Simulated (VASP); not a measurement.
A run of VASP 6.6.1 is set up as follows.

File INCAR:

```
SYSTEM = B
PREC = Accurate
ENCUT = 520
EDIFF = 1E-7
ISMEAR = 0
SIGMA = 0.1
LREAL = .False.
LASPH = .True.
NELM = 80
ALGO = Normal
ISIF = 2
LWAVE = .False.
LCHARG = .False.
GGA = CA
NBANDS = 14
```

Contents of KPOINTS:

```
Automatic mesh
0
Gamma
  16 16 12
  0 0 0
```

Contents of POSCAR:

```
B
1.0
    1.4642307051     -2.6741541926      0.0000000000
    1.4642307051      2.6741541926      0.0000000000
    0.0000000000      0.0000000000      3.3244020469
B
4
Direct
    0.0927268907      0.9072731093      0.7500000000
    0.5927268907      0.4072731093      0.2500000000
    0.9072731093      0.0927268907      0.2500000000
    0.4072731093      0.5927268907      0.7500000000
```

Potentials or basis: VASP PAW LDA potentials, release 64 (B).

Run with:

```bash
$ cat potpaw_LDA.64/B/POTCAR > POTCAR
$ mpirun -np 1 vasp_std > vasp.out
```

What does it give for the band gap on the k mesh?

Zero (bands 6 and 7 overlap by 2.96 eV).

What does it give for the largest force?

0.009 eV/Å.

What does it give for the pressure?

0.3 GPa.

Stress tensor (GPa, compression positive):
```
0.30 0.00 0.00
0.00 0.34 0.00
0.00 0.00 0.17
```

Run time: the LDA single point behind this (4 atoms in its input) took 77 s on one MPI rank of Intel Xeon 6975P-C (Granite Rapids). The host was shared, so the time is rough.
